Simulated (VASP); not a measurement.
Here is a VASP 6.6.1 calculation.

File INCAR:

```
PREC = Accurate ; ENCUT = 520
EDIFF = 1E-7 ; ISMEAR = 0
SIGMA = 0.02 ; LREAL = False
LASPH = True ; NELM = 100
ALGO = Normal ; ISIF = 2
LWAVE = False ; LCHARG = False
GGA = PE ; NBANDS = 15
```

Contents of KPOINTS:

```
Automatic mesh
0
Gamma
  10 10 10
```

Contents of POSCAR:

```
MgF2
1.0
   -1.5453948928      2.5406854938      2.1518085181
    1.5453948928     -2.5406854938      2.1518085181
    1.5453948928      2.5406854938     -2.1518085181
Mg F
1 2
Direct
    0.3539809838      0.8539809838      0.5000000000
    0.9871886361      0.2297421856      0.7574464505
    0.4722957351      0.2297421856      0.2425535495
```

Potentials or basis: VASP PAW PBE potentials, release 64 (Mg, F).

Command:

```bash
$ cat potpaw_PBE.64/Mg/POTCAR potpaw_PBE.64/F/POTCAR > POTCAR
$ mpirun -np 1 vasp_std > vasp.out
```

Q: Predict the pressure.

A: -0.8 GPa.

Q: Predict the band gap on the k mesh.

A: 5.72 eV, indirect (least direct gap 6.32 eV).

Forces in eV/Å, atoms in the order of the input:
```
Mg   0.000  0.000  0.016
F    0.000  0.010 -0.008
F    0.000 -0.010 -0.008
```

A k mesh can miss the band edges. As with any semilocal functional, this PBE gap is likely too small.

Timing: the PBE single point behind this (3 atoms in its input) took 43 s of wall time on one MPI rank of Intel Xeon Platinum 8488C (Sapphire Rapids). The host was shared with other jobs.
